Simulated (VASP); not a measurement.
## ScSb3S: single point with PBE

ScSb3S:

```xyz
5
Lattice="4.5737 0.0000 0.0000 0.0000 4.5737 0.0000 0.0000 0.0000 7.7357" Properties=species:S:1:pos:R:3 pbc="T T T"
Sc    0.0000    0.0000    1.4456
Sb    2.2868    2.2868    0.7959
Sb    0.0000    2.2868    3.2920
Sb    2.2868    0.0000    3.2920
S     2.2868    2.2868    4.8505
```

The cell was generated, and may not be a known phase.

- Program: VASP 6.6.1
- Task: single point
- Functional: PBE
- Potentials or basis: VASP PAW PBE potentials, release 64 (Sc_sv, Sb, S)
- Cutoff: 520 eV
- k mesh: 8 × 8 × 6
- Occupations: gaussian, width 0.1 eV
- Spin: no spin polarisation

```
Pressure               : 0.0 GPa
Largest force          : 0.025 eV/Å
Band gap on the k mesh : zero (bands 16 and 17 overlap by 1.67 eV)
```

Forces in eV/Å, atoms in the order of the input:
```
Sc   0.000  0.000 -0.010
Sb   0.000  0.000 -0.001
Sb   0.000  0.000  0.018
Sb   0.000  0.000  0.018
S    0.000  0.000 -0.025
```

Levels at points of the mesh, in eV from the Fermi level:
| k point | band 13 | band 14 | band 15 | band 16 | band 17 | band 18 | band 19 | band 20 |
| --- | --- | --- | --- | --- | --- | --- | --- | --- |
| (0.00, 0.00, 0.00) | -1.73 | -1.73 | -1.32 | -0.69 | -0.69 | 0.63 | 0.87 | 1.53 |
| (0.50, 0.00, 0.00) | -2.09 | -1.98 | -1.73 | -1.47 | 0.90 | 1.16 | 1.40 | 1.42 |
| (0.50, 0.50, 0.00) | -1.99 | -1.99 | -0.70 | 0.98 | 1.04 | 1.19 | 1.19 | 1.51 |
| (0.00, 0.00, 0.50) | -1.83 | -1.83 | -1.35 | -0.63 | -0.63 | -0.06 | 0.87 | 1.50 |
| (0.50, 0.00, 0.50) | -2.09 | -2.01 | -1.84 | -1.35 | 0.26 | 1.02 | 1.44 | 1.56 |
| (0.50, 0.50, 0.50) | -1.98 | -1.70 | -1.70 | 0.92 | 1.00 | 1.00 | 1.04 | 1.55 |

It took 4.4 min on 1 thread of Intel(R) Xeon(R) Platinum 8175M CPU @ 2.50GHz (Skylake/Cascade Lake) (shared host), peak memory 0.41 GiB.

Caveat: spin-orbit coupling is left out, which moves the levels of the heavy elements; this functional lacks dispersion, which binds layers or chains, so the pressure and a relaxed spacing across them are unreliable.
